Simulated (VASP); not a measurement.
# SrO in VASP: notebook

SrO is run at these levels: PBE; tasks: single point.

All numbers are computed with VASP 6.6.1; they aren't measurements. Logs are shortened: lines on timing, memory, paths and dates and some standing lists are left out, and cuts for length are marked.

### Step 1. The cell of the first run

The cell holds a slab with vacuum, 4 atoms: a = 3.629 Å, b = 3.629 Å, c = 14.445 Å, α = 90.00°, β = 90.00°, γ = 60.00°.

### Step 2. Single point, PBE

Contents of INCAR:

```
SYSTEM = SrO
PREC = Accurate
ENCUT = 520
EDIFF = 1E-6
ISMEAR = -1
SIGMA = 0.1
LREAL = .False.
LASPH = .True.
NELM = 120
ALGO = Normal
ISIF = 2
LWAVE = .False.
LCHARG = .True.
LDIPOL = .True.
IDIPOL = 3
DIPOL = 0.5 0.5 0.500
GGA = PE
LELF = .True.
LVHAR = .True.
LVACPOTAV = .True.
NBANDS = 24
GGA_COMPAT = .False.
NELMDL = -8
```

Contents of KPOINTS:

```
regular mesh
0
Gamma
  4 4 1
  0 0 0
```

Contents of POSCAR:

```
SrO
1.0
    3.6292962651      0.0000000000      0.0000000000
    1.8146481326      3.1430627635      0.0000000000
    0.0000000000      0.0000000000     14.4449619875
Sr O
2 2
Direct
    0.6666666667      0.6666666667      0.4487138146
    1.0000000000      0.0000000000      0.6538585561
    0.0000000000      0.0000000000      0.3461414439
    0.3333333333      0.3333333333      0.5512861854
```

Potentials or basis: VASP PAW PBE potentials, release 64 (Sr_sv, O).

Command:

```bash
$ cat potpaw_PBE.64/Sr_sv/POTCAR potpaw_PBE.64/O/POTCAR > POTCAR
$ mpirun -np 1 vasp_std > vasp.out
```

OUTCAR:

```text
SYSTEM = SrO
   PREC = Accurate
   ENCUT = 520
   EDIFF = 1E-6
   ISMEAR = -1
   LREAL = .False.
   LASPH = .True.
   NELM = 120
   ISIF = 2
   GGA = PE
   NELMDL = -8

 ion  position               nearest neighbor table
   1  0.667  0.667  0.449-   3 2.57   3 2.57   3 2.57   4 2.57   4 2.57   4 2.57   2 3.63   2 3.63
                             2 3.63
   2  0.000  0.000  0.654-   4 2.57   4 2.57   4 2.57   1 3.63   1 3.63   1 3.63
   3  0.000  0.000  0.346-   1 2.57   1 2.57   1 2.57
   4  0.333  0.333  0.551-   2 2.57   2 2.57   2 2.57   1 2.57   1 2.57   1 2.57

  LATTYP: Found a hexagonal cell.
 ALAT       =     3.6292962652
 C/A-ratio  =     3.9800999786

  Lattice vectors:

 A1 = (  -1.8146481326,  -3.1430627635,   0.0000000000)
 A2 = (   3.6292962651,   0.0000000000,   0.0000000000)
 A3 = (   0.0000000000,   0.0000000000,  14.4449619875)

Analysis of symmetry for initial positions (statically):
=====================================================================
 Subroutine PRICEL returns:
 Original cell was already a primitive cell.

 Routine SETGRP: Setting up the symmetry group for a
 hexagonal supercell.

 Subroutine GETGRP returns: Found  6 space group operations
 (whereof  6 operations were pure point group operations)
 out of a pool of 24 trial point group operations.

The static configuration has the point symmetry C_3v.

Analysis of symmetry for dynamics (positions and initial velocities):
=====================================================================
 Subroutine PRICEL returns:
 Original cell was already a primitive cell.

 Routine SETGRP: Setting up the symmetry group for a
 hexagonal supercell.

 Subroutine GETGRP returns: Found  6 space group operations
 (whereof  6 operations were pure point group operations)
 out of a pool of 24 trial point group operations.

The dynamic configuration has the point symmetry C_3v.

 Subroutine INISYM returns: Found  6 space group operations
 (whereof  6 operations are pure point group operations),
 and found     1 'primitive' translations

----------------------------------------------------------------------------------------

                                     Primitive cell

  volume of cell :     164.7752

  direct lattice vectors                    reciprocal lattice vectors
     3.629296265  0.000000000  0.000000000     0.275535511 -0.159080501  0.000000000
     1.814648133  3.143062764  0.000000000     0.000000000  0.318161003  0.000000000
     0.000000000  0.000000000 14.444961987     0.000000000  0.000000000  0.069228289

  length of vectors
     3.629296265  3.629296265 14.444961987     0.318161003  0.318161003  0.069228289

  position of ions in fractional coordinates (direct lattice)
     0.666666667  0.666666667  0.448713815
     0.000000000  0.000000000  0.653858556
     0.000000000  0.000000000  0.346141444
     0.333333333  0.333333333  0.551286185

  ion indices of the primitive-cell ions
   primitive index   ion index
                 1           1
                 2           2
                 3           3
                 4           4

----------------------------------------------------------------------------------------

 KPOINTS: regular mesh

Automatic generation of k-mesh.
 Grid dimensions read from file:
 generate k-points for:    4    4    1

 Generating k-lattice:

  Cartesian coordinates                     Fractional coordinates (reciprocal lattice)
     0.068883878 -0.039770125  0.000000000     0.250000000  0.000000000  0.000000000
     0.000000000  0.079540251  0.000000000     0.000000000  0.250000000  0.000000000
     0.000000000  0.000000000  0.069228289     0.000000000  0.000000000  1.000000000

  Length of vectors
     0.079540251  0.079540251  0.069228289

  Shift w.r.t. Gamma in fractional coordinates (k-lattice)
     0.000000000  0.000000000  0.000000000

 Subroutine IBZKPT returns following result:
 ===========================================

 Found      4 irreducible k-points:

 Following reciprocal coordinates:
            Coordinates               Weight
  0.000000  0.000000  0.000000      1.000000
  0.250000  0.000000  0.000000      6.000000
  0.500000  0.000000  0.000000      3.000000
  0.500000  0.250000  0.000000      6.000000
   k-points           NKPTS =      4   k-points in BZ     NKDIM =      4   number of bands    NBANDS=     24
   number of dos      NEDOS =    301   number of ions     NIONS =      4
   total plane-waves  NPLWV =  84672
   dimension x,y,z NGX =    28 NGY =   28 NGZ =  108
   dimension x,y,z NGXF=    56 NGYF=   56 NGZF=  216
   ions per type =               2   2
   NGX,Y,Z   is equivalent  to a cutoff of  12.83, 12.83, 12.43 a.u.
   NGXF,Y,Z  is equivalent  to a cutoff of  25.65, 25.65, 24.86 a.u.
 SYSTEM =  SrO
   PREC   = accura    normal or accurate (medium, high low for compatibility)
   ISTART =      0    job   : 0-new  1-cont  2-samecut
   ICHARG =      2    charge: 1-file 2-atom 10-const
   ISPIN  =      1    spin polarized calculation?
   LNONCOLLINEAR =      F non collinear calculations
   LSORBIT =      F    spin-orbit coupling
   LASPH  =      T    aspherical Exc in radial PAW
   ENCUT  =  520.0 eV  38.22 Ry    6.18 a.u.   6.75  6.75 26.86*2*pi/ulx,y,z
   NELM   =    120;   NELMIN=  2; NELMDL= -8     # of ELM steps
   EDIFF  = 0.1E-05   stopping-criterion for ELM
   LREAL  =      F    real-space projection
   EDIFFG = 0.1E-04   stopping-criterion for IOM
   NSW    =      0    number of steps for IOM
   IBRION =     -1    ionic relax: 0-MD 1-quasi-New 2-CG
   NFREE  =      0    steps in history (QN), initial steepest desc. (CG)
   ISIF   =      2    stress and relaxation
   ISYM   =      2    0-nonsym 1-usesym 2-fastsym
   POTIM  = 0.5000    time-step for ionic-motion
   TEBEG  =    0.0;   TEEND  =   0.0 temperature during run
   PSTRESS=    0.0 pullay stress
   NELECT =      32.0000    total number of electrons
   NUPDOWN=      -1.0000    fix difference up-down
   EMIN   =  10.00;   EMAX   =-10.00  energy-range for DOS
   EFERMI =   0.00;   METHOD = LEGACY
   ISMEAR =    -1;   SIGMA  =   0.10  broadening in eV -4-tet -1-fermi 0-gaus
   EFERMI_NEDOS =   21; number of points for ismear=-14 and -15
   IALGO  =     38    algorithm
   IMIX   =      4    mixing-type and parameters
     AMIX     =   0.40;   BMIX     =  1.00
     AMIX_MAG =   1.60;   BMIX_MAG =  1.00
  volume/ion in A,a.u.               =      41.19       277.99
  Fermi-wavevector in a.u.,A,eV,Ry     =   0.948042  1.791539 12.228691  0.898783
  Thomas-Fermi vector in A             =   2.076193
   LORBIT       =      0    0 simple, 1 ext, 2 COOP (PROOUT), +10 PAW based schemes
   GGA     = PE    functional components
   LHFCALC =     F    Hartree Fock is set to
   AEXX    =    0.0000 exact exchange contribution
   IVDW    =     0    specifies the selected vdW correction
   LEPSILON=     F    determine dielectric tensor
   LRPA    =     F    only Hartree local field effects (RPA)
 non-spin polarized calculation
  energy-cutoff  :      520.00
  volume of cell :      164.78
 maximum number of plane-waves:      4462
 NGX is ok and might be reduce to    28

 number of electron      31.9999996 magnetization

 dipolmoment           0.000000      0.000000     -0.325036 electrons x Angstroem

 Free energy of the ion-electron system (eV)
  ---------------------------------------------------
  ext. energy  EPLUGINS =         0.00000000
  ---------------------------------------------------
  free energy    TOTEN  =       -19.13414802 eV

  energy without entropy =      -18.92146187  energy(sigma->0) =      -19.02780495

 E-fermi :  -2.1970     XC(G=0):  -5.4793

 val. band max:       -2.2375806956   @ k =   0.0000   0.0000   0.0000
 cond. band min:      -1.3974527439   @ k =   0.5000   0.0000   0.0000
 fundamental gap:      0.8401279517
 Fermi energy:        -2.1970060813

 k-point     1 :       0.0000    0.0000    0.0000
  band No.  band energies     occupation
      1     -38.2555      2.00000
      2     -35.4559      2.00000
      3     -21.0565      2.00000
      4     -19.9799      2.00000
      5     -19.9799      2.00000
      6     -19.2167      2.00000
[... 16 lines left out ...]
     23       2.9194      0.00000
     24       3.3276      0.00000

 k-point     2 :       0.2500    0.0000    0.0000
  band No.  band energies     occupation
      1     -38.2142      2.00000
      2     -35.4103      2.00000
      3     -21.0512      2.00000
      4     -20.3063      2.00000
      5     -20.0669      2.00000
      6     -19.1977      2.00000
[... 16 lines left out ...]
     23       3.4670      0.00000
     24       3.6738      0.00000

 k-point     3 :       0.5000    0.0000    0.0000
  band No.  band energies     occupation
      1     -38.1724      2.00000
      2     -35.3641      2.00000
      3     -21.2532      2.00000
      4     -20.2602      2.00000
      5     -20.1516      2.00000
      6     -19.4508      2.00000
[... 16 lines left out ...]
     23       4.4835      0.00000
     24       4.5762      0.00000

 k-point     4 :       0.5000    0.2500    0.0000
  band No.  band energies     occupation
      1     -38.1724      2.00000
      2     -35.3641      2.00000
      3     -21.1434      2.00000
      4     -20.3744      2.00000
      5     -20.2213      2.00000
      6     -19.3268      2.00000
[... 16 lines left out ...]
     23       4.0839      0.00000
     24       4.7302      0.00000

------------------------ aborting loop because EDIFF is reached ----------------------------------------

  FORCE on cell =-STRESS in cart. coord.  units (eV):
  Direction    XX          YY          ZZ          XY          YZ          ZX
  --------------------------------------------------------------------------------------
  -------------------------------------------------------------------------------------
  Total        2.3580815      2.3580815     -2.1075448      0.0000000     -0.0000000      0.0000000
  in kB       22.9285984     22.9285984    -20.4925268      0.0000000     -0.0000000      0.0000000
  external PRESSURE =       8.4548900 kB  Pullay stress =       0.0000000 kB

 VOLUME and BASIS-vectors are now :
 -----------------------------------------------------------------------------
  energy-cutoff  :      520.00
  volume of cell :      164.78
      direct lattice vectors                 reciprocal lattice vectors
     3.629296265  0.000000000  0.000000000     0.275535511 -0.159080501  0.000000000
     1.814648133  3.143062764  0.000000000     0.000000000  0.318161003  0.000000000
     0.000000000  0.000000000 14.444961987     0.000000000  0.000000000  0.069228289

 POSITION                                       TOTAL-FORCE (eV/Angst)
 -----------------------------------------------------------------------------------
      3.62930      2.09538      6.48165        -0.000000     -0.000000     -3.430961
      0.00000      0.00000      9.44496         0.000000      0.000000     -0.592713
      0.00000      0.00000      5.00000         0.000000      0.000000      2.139733
      1.81465      1.04769      7.96331        -0.000000     -0.000000      1.883941
 -----------------------------------------------------------------------------------
    total drift:                               -0.000001     -0.000000     -0.005322

  FREE ENERGIE OF THE ION-ELECTRON SYSTEM (eV)
  ---------------------------------------------------
  free  energy   TOTEN  =       -19.1341480185 eV

  energy  without entropy=      -18.9214618733  energy(sigma->0) =      -19.02780495
```

Run time: 40 s. Hardware: 1 thread of Intel Xeon (Emerald Rapids), shared host; peak memory 0.27 GiB.

Results:

| Property | Result |
| --- | --- |
| Free energy | -19.1341 eV |
| Largest force | 3.431 eV/Å |
| Band gap on the k mesh | zero (bands 16 and 17 overlap by 0.03 eV) |

Forces on the atoms (eV/Å):
```
Sr   0.000  0.000 -3.431
Sr   0.000  0.000 -0.593
O    0.000  0.000  2.140
O    0.000  0.000  1.884
```

Caveat: the k points lie up to 0.50 Å⁻¹ apart.

### Step 3. Single point, PBE

This run uses another cell than the first one.

Contents of INCAR:

```
  PREC = Accurate
  ENCUT = 520
  EDIFF = 1E-6
  ISMEAR = -1
  SIGMA = 0.1
  LREAL = F
  LASPH = T
  NELM = 120
  ALGO = Normal
  ISIF = 2
  LWAVE = F
  LCHARG = F
  LDIPOL = T
  IDIPOL = 3
  DIPOL = 0.5 0.5 0.500
  GGA = PE
  NBANDS = 24
  GGA_COMPAT = F
  NELMDL = -8
```

Contents of KPOINTS:

```
regular mesh
0
Gamma
  4 4 1
```

Contents of POSCAR:

```
SrO
1.0
    3.6292962651      0.0000000000      0.0000000000
    1.8146481326      3.1430627635      0.0000000000
    0.0000000000      0.0000000000     12.4449619875
Sr O
2 2
Direct
    0.6666666667      0.6666666667      0.4404717348
    1.0000000000      0.0000000000      0.6785847957
    0.0000000000      0.0000000000      0.3214152043
    0.3333333333      0.3333333333      0.5595282652
```

Potentials or basis: VASP PAW PBE potentials, release 64 (Sr_sv, O).

Command:

```bash
$ cat potpaw_PBE.64/Sr_sv/POTCAR potpaw_PBE.64/O/POTCAR > POTCAR
$ mpirun -np 1 vasp_std > vasp.out
```

It took 23 s on 1 thread of Intel Xeon 8481C, shared host; peak memory 0.25 GiB.

It converged, with:

| Item | Value |
| --- | --- |
| Free energy | -19.1235 eV |
| Largest force | 3.423 eV/Å |
| Band gap on the k mesh | zero (bands 16 and 17 overlap by 0.03 eV) |

Forces in eV/Å, atoms in the order of the input:
```
Sr   0.000  0.000 -3.423
Sr   0.000  0.000 -0.605
O    0.000  0.000  2.145
O    0.000  0.000  1.883
```

Levels at points of the mesh, in eV from the Fermi level:
| k point | band 14 | band 15 | band 16 | band 17 | band 18 | band 19 |
| --- | --- | --- | --- | --- | --- | --- |
| (0.00, 0.00, 0.00) | -1.17 | -0.37 | -0.04 | -0.04 | 1.66 | 3.53 |
| (0.50, 0.00, 0.00) | -0.68 | -0.24 | -0.09 | 0.80 | 1.15 | 2.88 |

Caveat: the k points lie up to 0.50 Å⁻¹ apart.

(Continued in part 2 of 2.)

The gap in the log of VASP goes by the Fermi energy; the results here count the filled bands.